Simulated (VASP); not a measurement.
Wanted: the native input for a VASP 6.6.1 run.

| Quantity | Value |
| --- | --- |
| Task | single point |
| Functional | PBE |
| Potentials or basis | VASP PAW PBE potentials, release 64 (H, Si, Ta_pv) |
| Cutoff | 520 eV |
| k mesh | 2 × 2 × 1 |
| Occupations | fermi-dirac, width 0.02 eV |
| Spin | no spin polarisation |
| Dipole correction | no |
| Further INCAR settings | LREAL = Auto; ALGO = Normal; EDIFF = 1e-06; NBANDS = 59 |

The structure of TaSi16H7 lies in POSCAR:

```
TaSi16H7
1.0
    7.6791800000      0.0000000000      0.0000000000
    3.8395900000      6.6503650000      0.0000000000
    0.0000000000      0.0000000000     19.8687650000
H Si Ta
7 16 1
Direct
    0.1666667000      0.1666667000      0.0503303000
    0.6666667000      0.1666667000      0.0503303000
    0.1666667000      0.6666667000      0.0503303000
    0.6666667000      0.6666667000      0.0503303000
    0.5002351677     -0.0028240325      0.4008640782
   -0.0649861015      0.3090171636      0.4830360775
    0.5561494950      0.4593474151      0.3957736898
    0.1666667000      0.1666667000      0.1258256000
    0.6666667000      0.1666667000      0.1258256000
    0.1666667000      0.6666667000      0.1258256000
    0.6666667000      0.6666667000      0.1258256000
   -0.1664855150      0.3333299693      0.1572606345
    0.3321314593      0.3349067597      0.1664613584
   -0.1648182263      0.8323221079      0.1665949035
    0.3325887375      0.8328785172      0.1655968645
   -0.1655650920      0.3266343353      0.2710282262
    0.3233748709      0.3322202846      0.2868050464
   -0.1659595196      0.8282769817      0.2867713889
    0.3288205611      0.8398500091      0.2853755062
   -0.0057214201      0.0040923544      0.3280916472
    0.5008174874     -0.0006077655      0.3251982720
   -0.0125718166      0.4950601974      0.3291123009
    0.5051061181      0.4951103580      0.3138546752
    0.8449236697      0.3227315704      0.3973816170
```

These files were run (other wordings do the same):

INCAR

```
ALGO = Normal
EDIFF = 1E-6
ENCUT = 520
GGA = PE
ISIF = 2
ISMEAR = -1
LASPH = T
LCHARG = T
LELF = T
LREAL = Auto
LVHAR = T
LWAVE = F
NBANDS = 59
NELM = 80
PREC = Accurate
SIGMA = 0.02
```

KPOINTS

```
k-points
0
Gamma
  2 2 1
```

Potentials or basis: VASP PAW PBE potentials, release 64 (H, Si, Ta_pv).

The run is started by

```sh
$ cat potpaw_PBE.64/H/POTCAR potpaw_PBE.64/Si/POTCAR potpaw_PBE.64/Ta_pv/POTCAR > POTCAR
$ mpirun -np 1 vasp_std > vasp.out
```

It gave:

```yaml
Largest_force: 0.592 eV/Å
Band_gap_on_the_k_mesh: zero (bands 41 and 42 overlap by 0.13 eV)
```

Caveat: the k points lie up to 0.47 Å⁻¹ apart; there is no dipole correction, which matters where the two faces differ; spin-orbit coupling is left out, which moves the levels of the heavy elements.

Wall time 14 min on 1 thread of AMD EPYC 7R43 64-Core Processor (Zen 3), with other jobs on the host, peak memory 1 GiB.
